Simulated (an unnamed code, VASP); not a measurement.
## Ti in VASP and in the unnamed code

File INCAR:

```
ALGO = Fast
EDIFF = 1E-7
ENCUT = 520
GGA = PS
ISIF = 2
ISMEAR = 0
LASPH = T
LCHARG = F
LREAL = F
LWAVE = F
NBANDS = 19
NELM = 100
PREC = Accurate
SIGMA = 0.15
```

Contents of KPOINTS:

```
k-points
0
Gamma
  18 18 10
```

The input POSCAR:

```
Ti
1.0
    2.9499978604      0.0000000000      0.0000000000
   -1.4749989302      2.5547730882      0.0000000000
    0.0000000000      0.0000000000      4.3111200000
Ti
2
Direct
    0.3333333333      0.6666666667      0.2500000000
    0.6666666667      0.3333333333      0.7500000000
```

Input for the unnamed code:

```yaml
crystal:
  lattice:
    - [2.9499978604, 0.0, 0.0]
    - [-1.4749989302, 2.5547730882, 0.0]
    - [0.0, 0.0, 4.31112]
  atoms:
    - { symbol: Ti, position: [0.3333333333, 0.6666666667, 0.25] }
    - { symbol: Ti, position: [0.6666666667, 0.3333333333, 0.75] }
basis:
  ecutwfc: 420
kpoints:
  mp_grid: { grid: [18, 18, 10] }
hamiltonian:
  xc: pbesol
scf:
  occupations: { method: gaussian, width: 0.15 }
output:
  forces: true
  stress: true
  eigenvalues: true
```

Change from the starting cell: strain +0.000 along x and y, -0.080 along z, atoms carried along.

Alike in both runs: task single point; functional PBEsol; k mesh 18 × 18 × 10; occupations gaussian, width 0.15 eV; no spin polarisation.

|  | VASP | unnamed code |
| --- | --- | --- |
| version | VASP 6.6.1 | unnamed code |
| potentials or method | VASP PAW PBE potentials, release 64 (Ti_sv) | scalar-relativistic, plane waves, PAW |
| plane-wave cutoff (eV) | 520 | 420 |
| valence electrons in the cell | 24 | 24 |

The unnamed code gave:

```
gap on the k mesh at the Fermi level (eV)                     : none
pressure (GPa)                                                : 4.0
traceless stress, the component that is largest in VASP (GPa) : 6.05
```

Question: Estimate VASP's values.

Answer: gap on the k mesh at the Fermi level (eV): none; pressure (GPa): 3.6; traceless stress, the component that is largest in VASP (GPa): 6.02.

VASP's potentials were made for PBE, not for PBEsol. A gap of «none» marks a metal or a gap that the smearing closes.

Time and hardware:

|  | VASP | unnamed code |
| --- | --- | --- |
| wall time | not given | 12 s |
| run on | 1 core | 1 thread |
| processor | AMD EPYC 9R45 (Zen 5) | Intel Xeon at 2.5 GHz (Skylake/Cascade Lake) |
| launch command | `mpirun -np 1 vasp_std > vasp.out` | `dft run input.yaml --threads 1 --pin off --max-ram 2560MiB --backend cpu --events-out ev --progress --plain --runs-dir out` |

Each run was timed once on a shared host, so it is rough. A time includes anything else that the run computed. The unnamed code was a development build.
